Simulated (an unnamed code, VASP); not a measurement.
# Two plane-wave programs on C

Contents of INCAR:

```
SYSTEM = C
  PREC = Accurate
  ENCUT = 520
  EDIFF = 1E-6
  ISMEAR = 0
  SIGMA = 0.05
  LREAL = .False.
  LASPH = .True.
  NELM = 60
  ALGO = Normal
  ISIF = 2
  LWAVE = .False.
  LCHARG = .False.
  GGA = PS
  IVDW = 12
  NBANDS = 11
```

File KPOINTS:

```
Automatic mesh
0
Gamma
  15 15 15
  0 0 0
```

Contents of POSCAR:

```
C
1.0
    1.2290461105      0.7095901028      3.2829684898
   -1.2290461105      0.7095901028      3.2829684898
    0.0000000000     -1.4191802055      3.2829684898
C
2
Direct
    0.1668342627      0.1668342627      0.1950195488
    0.8331657373      0.8331657373      0.8049804512
```

Input for the unnamed code:

```yaml
crystal:
  lattice:
    - [1.2290461105, 0.7095901028, 3.2829684898]
    - [-1.2290461105, 0.7095901028, 3.2829684898]
    - [0.0, -1.4191802055, 3.2829684898]
  atoms:
    - { symbol: C, position: [0.1668342627, 0.1668342627, 0.1950195488] }
    - { symbol: C, position: [0.8331657373, 0.8331657373, 0.8049804512] }
basis:
  ecutwfc: 520.0
kpoints:
  mp_grid: { grid: [15, 15, 15] }
hamiltonian:
  xc: pbesol
  pseudopotentials: { kind: paw, paw: { folder: soft_1 } }
  dispersion: d3bj
scf:
  occupations: { method: gaussian, width: 0.05 }
output:
  forces: true
  stress: true
  eigenvalues: true
```

Change from the starting cell: mode 4 frozen in at +0.095 Å and mode 6 at -0.040 Å (largest displacements).

Alike in both runs: task single point; functional PBEsol; dispersion D3(BJ); k mesh 15 × 15 × 15; occupations gaussian, width 0.05 eV; no spin polarisation.

|  | VASP | unnamed code |
| --- | --- | --- |
| version | VASP 6.6.1 | unnamed code |
| potentials or method | VASP PAW PBE potentials, release 64 (C) | scalar-relativistic, plane waves, PAW |
| plane-wave cutoff (eV) | 520 | 520 |
| valence electrons in the cell | 8 | 8 |

|  | VASP | unnamed code | unnamed code less VASP |
| --- | --- | --- | --- |
| gap on the k mesh at the Fermi level (eV) | 0.21 | 0.22 | +0.006 |
| least direct gap on the mesh (eV) | 0.50 | 0.50 | +0.001 |
| pressure (GPa) | 1.6 | 0.9 | -0.71 |
| traceless stress, the component that is largest in VASP (GPa) | 12.26 | 11.69 | -0.574 |
| rms of the force components (eV/Å) | 3.133 | 3.131 | -0.0020 |

VASP's potentials were made for PBE, not for PBEsol, and the unnamed code warns of the same on its side. Atom by atom the forces differ by 0.014 eV/Å (rms over components).

Time and hardware:

- unnamed code: 8.7 s of wall time on 1 thread of an AMD EPYC 7R43 (Zen 3), started by `dft run input.yaml --threads 1 --pin off --max-ram 2048MiB --backend cpu --events-out ev --progress --plain --runs-dir out`.

Each run was timed once on a host shared with other jobs, which can slow it. A run may also have computed things that aren't shown. The unnamed code was a development build.
